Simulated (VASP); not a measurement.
# ZrB2 in VASP: single point with r2SCAN

Aim: the single point of ZrB2 with r2SCAN.

Program: VASP 6.6.1. These are calculated values, not measurements. Logs are shortened: lines on timing, memory, paths and dates and some standing lists are left out, and cuts for length are marked.

## Step 1: The cell of the first run

The typed cell holds 3 atoms: a = 3.199 Å, b = 3.199 Å, c = 3.565 Å, α = 90.00°, β = 90.00°, γ = 60.00°.

## Step 2: Single point, r2SCAN

Input file POSCAR:

```
ZrB2
1.0
    1.5992620000      2.7700020000      0.0000000000
   -1.5992620000      2.7700020000      0.0000000000
    0.0000000000      0.0000000000      3.5647890000
Zr B
1 2
Direct
    0.0000000000      0.0000000000      0.0000000000
    0.3333000000      0.3334000000      0.5000000000
    0.6666000000      0.6667000000      0.5000000000
```

Input file INCAR.step1:

```
PREC = Accurate ; ENCUT = 550
ISMEAR = -1 ; SIGMA = 0.1
LREAL = False ; LASPH = True
NELM = 120 ; NBANDS = 16
GGA = PE ; ALGO = Normal
EDIFF = 1E-5 ; LWAVE = True
LCHARG = False ; GGA_COMPAT = False
```

Input file INCAR.step2:

```
PREC = Accurate ; ENCUT = 550
EDIFF = 1E-6 ; ISMEAR = -1
SIGMA = 0.1 ; LREAL = False
LASPH = True ; NELM = 120
ALGO = Normal ; ISIF = 2
LWAVE = False ; LCHARG = False
METAGGA = R2SCAN ; LMIXTAU = True
NBANDS = 16 ; ISTART = 1
GGA_COMPAT = False
```

Input file KPOINTS:

```
Automatic mesh
0
Gamma
  12 12 9
```

Potentials or basis: VASP PAW PBE potentials, release 64 (Zr_sv, B).

Launch:

```console
cat potpaw_PBE.64/Zr_sv/POTCAR potpaw_PBE.64/B/POTCAR > POTCAR
cp INCAR.step1 INCAR
mpirun -np 1 vasp_std > vasp.out
cp INCAR.step2 INCAR
mpirun -np 1 vasp_std > vasp.out
```

OUTCAR:

```text
PREC = Accurate
   ENCUT = 550
   EDIFF = 1E-6
   ISMEAR = -1
   LREAL = False
   LASPH = True
   NELM = 120
   ISIF = 2
   METAGGA = R2SCAN
   ISTART = 1

 ion  position               nearest neighbor table
   1  0.000  0.000  0.000-   3 2.57   3 2.57   2 2.57   2 2.57   2 2.57   3 2.57   2 2.57   3 2.57
                             3 2.57   3 2.57   2 2.57   2 2.57
   2  0.333  0.333  0.500-   3 1.85   3 1.85   3 1.85   1 2.57   1 2.57   1 2.57   1 2.57   1 2.57
                             1 2.57
   3  0.667  0.667  0.500-   2 1.85   2 1.85   2 1.85   1 2.57   1 2.57   1 2.57   1 2.57   1 2.57
                             1 2.57

  LATTYP: Found a hexagonal cell.
 ALAT       =     3.1985231005
 C/A-ratio  =     1.1145109439

  Lattice vectors:

 A1 = (   1.5992620000,  -2.7700020000,   0.0000000000)
 A2 = (   1.5992620000,   2.7700020000,   0.0000000000)
 A3 = (   0.0000000000,   0.0000000000,   3.5647890000)

Analysis of symmetry for initial positions (statically):
=====================================================================
 Subroutine PRICEL returns:
 Original cell was already a primitive cell.

 Routine SETGRP: Setting up the symmetry group for a
 hexagonal supercell.

 Subroutine GETGRP returns: Found  4 space group operations
 (whereof  4 operations were pure point group operations)
 out of a pool of 24 trial point group operations.

The static configuration has the point symmetry C_2v.

Analysis of symmetry for dynamics (positions and initial velocities):
=====================================================================
 Subroutine PRICEL returns:
 Original cell was already a primitive cell.

 Routine SETGRP: Setting up the symmetry group for a
 hexagonal supercell.

 Subroutine GETGRP returns: Found  4 space group operations
 (whereof  4 operations were pure point group operations)
 out of a pool of 24 trial point group operations.

The dynamic configuration has the point symmetry C_2v.

 Subroutine INISYM returns: Found  4 space group operations
 (whereof  4 operations are pure point group operations),
 and found     1 'primitive' translations

----------------------------------------------------------------------------------------

                                     Primitive cell

  volume of cell :      31.5837

  direct lattice vectors                    reciprocal lattice vectors
     1.599262000  2.770002000  0.000000000     0.312644207  0.180505285  0.000000000
    -1.599262000  2.770002000  0.000000000    -0.312644207  0.180505285  0.000000000
     0.000000000  0.000000000  3.564789000     0.000000000  0.000000000  0.280521512

  length of vectors
     3.198523101  3.198523101  3.564789000     0.361010468  0.361010468  0.280521512

  position of ions in fractional coordinates (direct lattice)
     0.000000000  0.000000000  0.000000000
     0.333300000  0.333400000  0.500000000
     0.666600000  0.666700000  0.500000000

  ion indices of the primitive-cell ions
   primitive index   ion index
                 1           1
                 2           2
                 3           3

----------------------------------------------------------------------------------------

 KPOINTS: Automatic mesh

Automatic generation of k-mesh.
 Grid dimensions read from file:
 generate k-points for:   12   12    9

 Generating k-lattice:

  Cartesian coordinates                     Fractional coordinates (reciprocal lattice)
     0.026053684  0.015042107  0.000000000     0.083333333 -0.000000000  0.000000000
    -0.026053684  0.015042107  0.000000000    -0.000000000  0.083333333  0.000000000
     0.000000000  0.000000000  0.031169057     0.000000000  0.000000000  0.111111111

  Length of vectors
     0.030084206  0.030084206  0.031169057

  Shift w.r.t. Gamma in fractional coordinates (k-lattice)
     0.000000000  0.000000000  0.000000000

 Subroutine IBZKPT returns following result:
 ===========================================

 Found    215 irreducible k-points:

 Following reciprocal coordinates:
            Coordinates               Weight
  0.000000  0.000000  0.000000      1.000000
  0.083333  0.000000  0.000000      4.000000
  0.083333  0.083333  0.000000      2.000000
  0.166667  0.000000  0.000000      4.000000
  0.166667  0.166667  0.000000      2.000000
  0.250000  0.000000  0.000000      4.000000
[... 16 lines left out ...]
  0.333333  0.416667  0.000000      4.000000
 -0.083333  0.333333  0.000000      4.000000
 [... further k-points ...]
   k-points           NKPTS =    215   k-points in BZ     NKDIM =    215   number of bands    NBANDS=     16
   number of dos      NEDOS =    301   number of ions     NIONS =      3
   total plane-waves  NPLWV =  16128
   dimension x,y,z NGX =    24 NGY =   24 NGZ =   28
   dimension x,y,z NGXF=    48 NGYF=   48 NGZF=   56
   ions per type =               1   2
   NGX,Y,Z   is equivalent  to a cutoff of  12.47, 12.47, 13.06 a.u.
   NGXF,Y,Z  is equivalent  to a cutoff of  24.95, 24.95, 26.12 a.u.
 SYSTEM =  unknown system
   PREC   = accura    normal or accurate (medium, high low for compatibility)
   ISTART =      1    job   : 0-new  1-cont  2-samecut
   ICHARG =      0    charge: 1-file 2-atom 10-const
   ISPIN  =      1    spin polarized calculation?
   LNONCOLLINEAR =      F non collinear calculations
   LSORBIT =      F    spin-orbit coupling
   LASPH  =      T    aspherical Exc in radial PAW
   ENCUT  =  550.0 eV  40.42 Ry    6.36 a.u.   6.12  6.12  6.82*2*pi/ulx,y,z
   NELM   =    120;   NELMIN=  2; NELMDL=  0     # of ELM steps
   EDIFF  = 0.1E-05   stopping-criterion for ELM
   LREAL  =      F    real-space projection
   EDIFFG = 0.1E-04   stopping-criterion for IOM
   NSW    =      0    number of steps for IOM
   IBRION =     -1    ionic relax: 0-MD 1-quasi-New 2-CG
   NFREE  =      0    steps in history (QN), initial steepest desc. (CG)
   ISIF   =      2    stress and relaxation
   ISYM   =      2    0-nonsym 1-usesym 2-fastsym
   POTIM  = 0.5000    time-step for ionic-motion
   TEBEG  =    0.0;   TEEND  =   0.0 temperature during run
   PSTRESS=    0.0 pullay stress
   NELECT =      18.0000    total number of electrons
   NUPDOWN=      -1.0000    fix difference up-down
   EMIN   =  10.00;   EMAX   =-10.00  energy-range for DOS
   EFERMI =   0.00;   METHOD = LEGACY
   ISMEAR =    -1;   SIGMA  =   0.10  broadening in eV -4-tet -1-fermi 0-gaus
   EFERMI_NEDOS =   21; number of points for ismear=-14 and -15
   IALGO  =     38    algorithm
   IMIX   =      4    mixing-type and parameters
     AMIX     =   0.40;   BMIX     =  1.00
     AMIX_MAG =   1.60;   BMIX_MAG =  1.00
  volume/ion in A,a.u.               =      10.53        71.05
  Fermi-wavevector in a.u.,A,eV,Ry     =   1.357306  2.564937 25.065742  1.842280
  Thomas-Fermi vector in A             =   2.484236
   LORBIT       =      0    0 simple, 1 ext, 2 COOP (PROOUT), +10 PAW based schemes
   METAGGA = R2SCAN    functional components
   LHFCALC =     F    Hartree Fock is set to
   AEXX    =    0.0000 exact exchange contribution
   IVDW    =     0    specifies the selected vdW correction
   LEPSILON=     F    determine dielectric tensor
   LRPA    =     F    only Hartree local field effects (RPA)
 non-spin polarized calculation
  energy-cutoff  :      550.00
  volume of cell :       31.58
 maximum number of plane-waves:       942
   NGX = 13   NGY = 13   NGZ = 13

 number of electron      18.0000000 magnetization

 Free energy of the ion-electron system (eV)
  ---------------------------------------------------
  ext. energy  EPLUGINS =         0.00000000
  ---------------------------------------------------
  free energy    TOTEN  =       -40.63104001 eV

  energy without entropy =      -40.62354474  energy(sigma->0) =      -40.62729237

 E-fermi :  10.3986     XC(G=0): -13.2339

 val. band max:       10.2850016528   @ k =  -0.0833   0.0833   0.3333
 cond. band min:      10.4257318243   @ k =   0.3333   0.1667   0.1111
 fundamental gap:      0.1407301715
 Fermi energy:        10.3985586590

 k-point     1 :       0.0000    0.0000    0.0000
  band No.  band energies     occupation
      1     -40.1499      2.00000
      2     -17.6282      2.00000
      3     -17.0947      2.00000
      4     -17.0946      2.00000
      5      -3.1552      2.00000
      6       7.6194      2.00000
[... 8 lines left out ...]
     15      15.5868      0.00000
     16      15.5899      0.00000

 k-point     2 :       0.0833    0.0000    0.0000
  band No.  band energies     occupation
      1     -40.1425      2.00000
      2     -17.6171      2.00000
      3     -17.1594      2.00000
      4     -17.1085      2.00000
      5      -3.0115      2.00000
      6       7.1671      2.00000
[... 8 lines left out ...]
     15      16.1648      0.00000
     16      16.5434      0.00000

 k-point     3 :       0.0833    0.0833    0.0000
  band No.  band energies     occupation
      1     -40.1425      2.00000
      2     -17.6171      2.00000
      3     -17.1594      2.00000
      4     -17.1086      2.00000
      5      -3.0115      2.00000
      6       7.1661      2.00000
[... 8 lines left out ...]
     15      16.1659      0.00000
     16      16.5420      0.00000

 k-point     4 :       0.1667    0.0000    0.0000
  band No.  band energies     occupation
      1     -40.1223      2.00000
      2     -17.5867      2.00000
      3     -17.3326      2.00000
      4     -17.1462      2.00000
      5      -2.5954      2.00000
      6       6.1069      2.00000
[... 8 lines left out ...]
     15      17.3102      0.00000
     16      17.3755      0.00000
[... 324 lines left out ...]
 k-point    22 :       0.4167    0.0833    0.0000
  band No.  band energies     occupation
      1     -40.0527      2.00000
      2     -17.8612      2.00000
      3     -17.4816      2.00000
      4     -17.3040      2.00000
      5      -0.5275      2.00000
      6       2.9322      2.00000
[... 8 lines left out ...]
     15      19.2094      0.00000
     16      19.9009      0.00000

 k-point    23 :       0.3333    0.4167    0.0000
  band No.  band energies     occupation
      1     -40.0527      2.00000
      2     -17.8611      2.00000
      3     -17.4816      2.00000
      4     -17.3040      2.00000
      5      -0.5277      2.00000
      6       2.9318      2.00000
[... 8 lines left out ...]
     15      19.2100      0.00000
     16      19.9009      0.00000

 k-point    24 :      -0.0833    0.3333    0.0000
  band No.  band energies     occupation
      1     -40.0527      2.00000
      2     -17.8612      2.00000
      3     -17.4816      2.00000
      4     -17.3040      2.00000
      5      -0.5275      2.00000
      6       2.9323      2.00000
[... 8 lines left out ...]
     15      19.2097      0.00000
     16      19.9012      0.00000

 [... further k-points ...]

------------------------ aborting loop because EDIFF is reached ----------------------------------------

  FORCE on cell =-STRESS in cart. coord.  units (eV):
  Direction    XX          YY          ZZ          XY          YZ          ZX
  --------------------------------------------------------------------------------------
  -------------------------------------------------------------------------------------
  Total       -1.2553115     -1.2563650     -0.7206970      0.0000000      0.0000000      0.0000000
  in kB      -63.6793395    -63.7327815    -36.5594592      0.0000000      0.0000000      0.0000000
  external PRESSURE =     -54.6571934 kB  Pullay stress =       0.0000000 kB

 VOLUME and BASIS-vectors are now :
 -----------------------------------------------------------------------------
  energy-cutoff  :      550.00
  volume of cell :       31.58
      direct lattice vectors                 reciprocal lattice vectors
     1.599262000  2.770002000  0.000000000     0.312644207  0.180505285  0.000000000
    -1.599262000  2.770002000  0.000000000    -0.312644207  0.180505285  0.000000000
     0.000000000  0.000000000  3.564789000     0.000000000  0.000000000  0.280521512

 POSITION                                       TOTAL-FORCE (eV/Angst)
 -----------------------------------------------------------------------------------
      0.00000      0.00000      0.00000        -0.001996      0.000000      0.000000
     -0.00016      1.84676      1.78239         0.000998     -0.002035      0.000000
     -0.00016      3.69324      1.78239         0.000998      0.002035      0.000000
 -----------------------------------------------------------------------------------
    total drift:                               -0.000003     -0.000000      0.000000

  FREE ENERGIE OF THE ION-ELECTRON SYSTEM (eV)
  ---------------------------------------------------
  free  energy   TOTEN  =       -40.6310400122 eV

  energy  without entropy=      -40.6235447370  energy(sigma->0) =      -40.62729237
```

It took 3.4 min on 1 thread of Intel Xeon (Emerald Rapids), shared host; peak memory 0.24 GiB.

What came out:

| Quantity | Value |
| --- | --- |
| Free energy | -40.6310 eV |
| Pressure | -5.5 GPa |
| Band gap on the k mesh | zero (bands 9 and 10 overlap by 1.37 eV) |

Forces on the atoms (eV/Å):
```
Zr  -0.002  0.000  0.000
B    0.001 -0.002  0.000
B    0.001  0.002  0.000
```

Caveat: the cell stands under tension; the PAW data sets were made with another functional, which shifts forces and pressure a little.

The gap in the log of VASP goes by the Fermi energy; the results here count the filled bands.